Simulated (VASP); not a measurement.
# Cr (Im-3m) in VASP: notebook

Runs on Cr. Level: LDA. Tasks: single point.

All numbers are computed with VASP 6.6.1; they aren't measurements. Logs are shortened: lines on timing, memory, paths and dates and some standing lists are left out, and cuts for length are marked.

## 1. The cell of the first run

The structure is cubic, space group Im-3m (No. 229). Conventional cell: a = 2.788 Å, b = 2.788 Å, c = 2.788 Å, α = 90.00°, β = 90.00°, γ = 90.00°. Cr (site symmetry m-3m) has 14 Cr at 2.41 to 2.79 Å within 3.2 Å.

## 2. Single point, LDA

The input, INCAR:

```
PREC     = Accurate       # precision mode
ENCUT    = 500            # plane-wave cutoff, eV
EDIFF    = 1E-6           # SCF threshold, eV
ISMEAR   = 0              # smearing method
SIGMA    = 0.03           # smearing width, eV
LREAL    = F              # projectors in reciprocal space
LASPH    = T              # aspherical terms in the spheres
NELM     = 120            # most SCF steps
ALGO     = Normal         # electronic algorithm
ISIF     = 2              # what is computed and relaxed
LWAVE    = F              # write WAVECAR
LCHARG   = F              # write CHGCAR
GGA      = CA             # functional
NBANDS   = 12             # bands
GGA_COMPAT= F
```

The input, KPOINTS:

```
regular mesh
0
Gamma
  16 16 16
```

The input, POSCAR:

```
Cr
1.0
   -1.3942485114      1.3942485114      1.3942485114
    1.3942485114     -1.3942485114      1.3942485114
    1.3942485114      1.3942485114     -1.3942485114
Cr
1
Direct
    0.0000000000      0.0000000000      0.0000000000
```

Potentials or basis: VASP PAW LDA potentials, release 64 (Cr_pv).

Launch:

```bash
$ cat potpaw_LDA.64/Cr_pv/POTCAR > POTCAR
$ mpirun -np 1 vasp_std > vasp.out
```

OUTCAR:

```text
PREC = Accurate
   ENCUT = 500
   EDIFF = 1E-6
   ISMEAR = 0
   LREAL = F
   LASPH = T
   NELM = 120
   ISIF = 2
   GGA = CA

 ion  position               nearest neighbor table
   1  0.000  0.000  0.000-

  LATTYP: Found a body centered cubic cell.
 ALAT       =     2.7884970228

  Lattice vectors:

 A1 = (  -1.3942485114,   1.3942485114,   1.3942485114)
 A2 = (   1.3942485114,  -1.3942485114,   1.3942485114)
 A3 = (   1.3942485114,   1.3942485114,  -1.3942485114)

Analysis of symmetry for initial positions (statically):
=====================================================================
 Subroutine PRICEL returns:
 Original cell was already a primitive cell.

 Routine SETGRP: Setting up the symmetry group for a
 body centered cubic supercell.

 Subroutine GETGRP returns: Found 48 space group operations
 (whereof 48 operations were pure point group operations)
 out of a pool of 48 trial point group operations.

The static configuration has the point symmetry O_h .

Analysis of symmetry for dynamics (positions and initial velocities):
=====================================================================
 Subroutine PRICEL returns:
 Original cell was already a primitive cell.

 Routine SETGRP: Setting up the symmetry group for a
 body centered cubic supercell.

 Subroutine GETGRP returns: Found 48 space group operations
 (whereof 48 operations were pure point group operations)
 out of a pool of 48 trial point group operations.

The dynamic configuration has the point symmetry O_h .

 Subroutine INISYM returns: Found 48 space group operations
 (whereof 48 operations are pure point group operations),
 and found     1 'primitive' translations

----------------------------------------------------------------------------------------

                                     Primitive cell

  volume of cell :      10.8413

  direct lattice vectors                    reciprocal lattice vectors
    -1.394248511  1.394248511  1.394248511     0.000000000  0.358616126  0.358616126
     1.394248511 -1.394248511  1.394248511     0.358616126  0.000000000  0.358616126
     1.394248511  1.394248511 -1.394248511     0.358616126  0.358616126  0.000000000

  length of vectors
     2.414909260  2.414909260  2.414909260     0.507159789  0.507159789  0.507159789

  position of ions in fractional coordinates (direct lattice)
     0.000000000  0.000000000  0.000000000

  ion indices of the primitive-cell ions
   primitive index   ion index
                 1           1

----------------------------------------------------------------------------------------

 KPOINTS: regular mesh

Automatic generation of k-mesh.
 Grid dimensions read from file:
 generate k-points for:   16   16   16

 Generating k-lattice:

  Cartesian coordinates                     Fractional coordinates (reciprocal lattice)
     0.000000000  0.022413508  0.022413508     0.062500000  0.000000000  0.000000000
     0.022413508  0.000000000  0.022413508     0.000000000  0.062500000  0.000000000
     0.022413508  0.022413508  0.000000000     0.000000000  0.000000000  0.062500000

  Length of vectors
     0.031697487  0.031697487  0.031697487

  Shift w.r.t. Gamma in fractional coordinates (k-lattice)
     0.000000000  0.000000000  0.000000000

 Subroutine IBZKPT returns following result:
 ===========================================

 Found    145 irreducible k-points:

 Following reciprocal coordinates:
            Coordinates               Weight
  0.000000  0.000000  0.000000      1.000000
  0.062500  0.000000  0.000000     12.000000
  0.125000  0.000000  0.000000     12.000000
  0.187500  0.000000  0.000000     12.000000
  0.250000  0.000000  0.000000     12.000000
  0.312500  0.000000  0.000000     12.000000
[... 16 lines left out ...]
  0.187500  0.187500  0.000000     24.000000
  0.250000  0.187500  0.000000     48.000000
 [... further k-points ...]
   k-points           NKPTS =    145   k-points in BZ     NKDIM =    145   number of bands    NBANDS=     12
   number of dos      NEDOS =    301   number of ions     NIONS =      1
   total plane-waves  NPLWV =   5832
   dimension x,y,z NGX =    18 NGY =   18 NGZ =   18
   dimension x,y,z NGXF=    36 NGYF=   36 NGZF=   36
   ions per type =               1
   NGX,Y,Z   is equivalent  to a cutoff of  12.39, 12.39, 12.39 a.u.
   NGXF,Y,Z  is equivalent  to a cutoff of  24.78, 24.78, 24.78 a.u.
 SYSTEM =  unknown system
   PREC   = accura    normal or accurate (medium, high low for compatibility)
   ISTART =      0    job   : 0-new  1-cont  2-samecut
   ICHARG =      2    charge: 1-file 2-atom 10-const
   ISPIN  =      1    spin polarized calculation?
   LNONCOLLINEAR =      F non collinear calculations
   LSORBIT =      F    spin-orbit coupling
   LASPH  =      T    aspherical Exc in radial PAW
   ENCUT  =  500.0 eV  36.75 Ry    6.06 a.u.   4.40  4.40  4.40*2*pi/ulx,y,z
   NELM   =    120;   NELMIN=  2; NELMDL= -5     # of ELM steps
   EDIFF  = 0.1E-05   stopping-criterion for ELM
   LREAL  =      F    real-space projection
   EDIFFG = 0.1E-04   stopping-criterion for IOM
   NSW    =      0    number of steps for IOM
   IBRION =     -1    ionic relax: 0-MD 1-quasi-New 2-CG
   NFREE  =      0    steps in history (QN), initial steepest desc. (CG)
   ISIF   =      2    stress and relaxation
   ISYM   =      2    0-nonsym 1-usesym 2-fastsym
   POTIM  = 0.5000    time-step for ionic-motion
   TEBEG  =    0.0;   TEEND  =   0.0 temperature during run
   PSTRESS=    0.0 pullay stress
   NELECT =      12.0000    total number of electrons
   NUPDOWN=      -1.0000    fix difference up-down
   EMIN   =  10.00;   EMAX   =-10.00  energy-range for DOS
   EFERMI =   0.00;   METHOD = LEGACY
   ISMEAR =     0;   SIGMA  =   0.03  broadening in eV -4-tet -1-fermi 0-gaus
   EFERMI_NEDOS =   21; number of points for ismear=-14 and -15
   IALGO  =     38    algorithm
   IMIX   =      4    mixing-type and parameters
     AMIX     =   0.40;   BMIX     =  1.00
     AMIX_MAG =   1.60;   BMIX_MAG =  1.00
  volume/ion in A,a.u.               =      10.84        73.16
  Fermi-wavevector in a.u.,A,eV,Ry     =   1.693460  3.200176 39.018901  2.867808
  Thomas-Fermi vector in A             =   2.774862
   LORBIT       =      0    0 simple, 1 ext, 2 COOP (PROOUT), +10 PAW based schemes
   GGA     = CA    functional components
   LHFCALC =     F    Hartree Fock is set to
   AEXX    =    0.0000 exact exchange contribution
   IVDW    =     0    specifies the selected vdW correction
   LEPSILON=     F    determine dielectric tensor
   LRPA    =     F    only Hartree local field effects (RPA)
 non-spin polarized calculation
 Gauss-broadening in eV      SIGMA  =   0.03
  energy-cutoff  :      500.00
  volume of cell :       10.84
 maximum number of plane-waves:       285
 NGX is ok and might be reduce to    18
   NGX =  9   NGY =  9   NGZ =  9

 number of electron      12.0000011 magnetization

 Free energy of the ion-electron system (eV)
  ---------------------------------------------------
  ext. energy  EPLUGINS =         0.00000000
  ---------------------------------------------------
  free energy    TOTEN  =       -10.62969981 eV

  energy without entropy =      -10.62911648  energy(sigma->0) =      -10.62940814

 E-fermi :  11.6770     XC(G=0): -14.3778

 val. band max:       11.6590945315   @ k =  -0.3125   0.3125   0.2500
 cond. band min:      11.6857494366   @ k =  -0.1875   0.1875   0.1250
 fundamental gap:      0.0266549051
 Fermi energy:        11.6770226010

 k-point     1 :       0.0000    0.0000    0.0000
  band No.  band energies     occupation
      1     -30.5168      2.00000
      2     -30.5168      2.00000
      3     -30.5168      2.00000
      4       3.7268      2.00000
      5      10.7216      2.00000
      6      10.7216      2.00000
      7      10.7216      2.00000
      8      12.8999      0.00000
      9      12.8999      0.00000
     10      17.1116      0.00000
     11      34.5538      0.00000
     12      34.5538      0.00000

 k-point     2 :       0.0625    0.0000    0.0000
  band No.  band energies     occupation
      1     -30.5634      2.00000
      2     -30.5309      2.00000
      3     -30.5174      2.00000
      4       3.9090      2.00000
      5      10.6482      2.00000
      6      10.7096      2.00000
      7      10.8494      2.00000
      8      12.8170      0.00000
      9      12.9049      0.00000
     10      17.1113      0.00000
     11      34.2097      0.00000
     12      34.5216      0.00000

 k-point     3 :       0.1250    0.0000    0.0000
  band No.  band energies     occupation
      1     -30.6940      2.00000
      2     -30.5705      2.00000
      3     -30.5186      2.00000
      4       4.4332      2.00000
      5      10.4438      2.00000
      6      10.6482      2.00000
      7      11.2224      2.00000
      8      12.6395      0.00000
      9      12.9231      0.00000
     10      17.1112      0.00000
     11      33.1908      0.00000
     12      34.2622      0.00000
[... 286 lines left out ...]
 k-point    23 :       0.1875    0.1875    0.0000
  band No.  band energies     occupation
      1     -31.3010      2.00000
      2     -30.7862      2.00000
      3     -30.5992      2.00000
      4       7.3090      2.00000
      5       9.5324      2.00000
      6       9.8701      2.00000
      7      12.4019      0.00000
      8      13.3001      0.00000
      9      14.1321      0.00000
     10      17.1110      0.00000
     11      28.2831      0.00000
     12      29.1250      0.00000

 k-point    24 :       0.2500    0.1875    0.0000
  band No.  band energies     occupation
      1     -31.4165      2.00000
      2     -30.8807      2.00000
      3     -30.6141      2.00000
      4       7.8043      2.00000
      5       9.2963      2.00000
      6      10.0138      2.00000
      7      12.5516      0.00000
      8      13.4027      0.00000
      9      15.2731      0.00000
     10      17.1110      0.00000
     11      26.2884      0.00000
     12      27.9198      0.00000

 [... further k-points ...]

------------------------ aborting loop because EDIFF is reached ----------------------------------------

  FORCE on cell =-STRESS in cart. coord.  units (eV):
  Direction    XX          YY          ZZ          XY          YZ          ZX
  --------------------------------------------------------------------------------------
  -------------------------------------------------------------------------------------
  Total       -0.0025592     -0.0025592     -0.0025592     -0.0000000      0.0000000      0.0000000
  in kB       -0.3782074     -0.3782074     -0.3782074     -0.0000000      0.0000000      0.0000000
  external PRESSURE =      -0.3782074 kB  Pullay stress =       0.0000000 kB

 VOLUME and BASIS-vectors are now :
 -----------------------------------------------------------------------------
  energy-cutoff  :      500.00
  volume of cell :       10.84
      direct lattice vectors                 reciprocal lattice vectors
    -1.394248511  1.394248511  1.394248511     0.000000000  0.358616126  0.358616126
     1.394248511 -1.394248511  1.394248511     0.358616126  0.000000000  0.358616126
     1.394248511  1.394248511 -1.394248511     0.358616126  0.358616126  0.000000000

 POSITION                                       TOTAL-FORCE (eV/Angst)
 -----------------------------------------------------------------------------------
      0.00000      0.00000      0.00000         0.000000     -0.000000      0.000000
 -----------------------------------------------------------------------------------
    total drift:                                0.000000     -0.000000      0.000000

  FREE ENERGIE OF THE ION-ELECTRON SYSTEM (eV)
  ---------------------------------------------------
  free  energy   TOTEN  =       -10.6296998070 eV

  energy  without entropy=      -10.6291164790  energy(sigma->0) =      -10.62940814
```

Wall time 22 s (1 thread of Intel Xeon 8259CL, shared host); peak memory 0.13 GiB.

What came out:

| Property | Result |
| --- | --- |
| Free energy | -10.6297 eV |
| Pressure | 0.0 GPa |
| Band gap on the k mesh | zero (band 6 reaches 14.42 eV, above the bottom of band 7 at 10.72 eV) |

Caveat: the run has no spin polarisation. Spin polarisation is off, so any magnetic state and its effect on volume and gap are missing.

(Continued in part 2 of 2.)
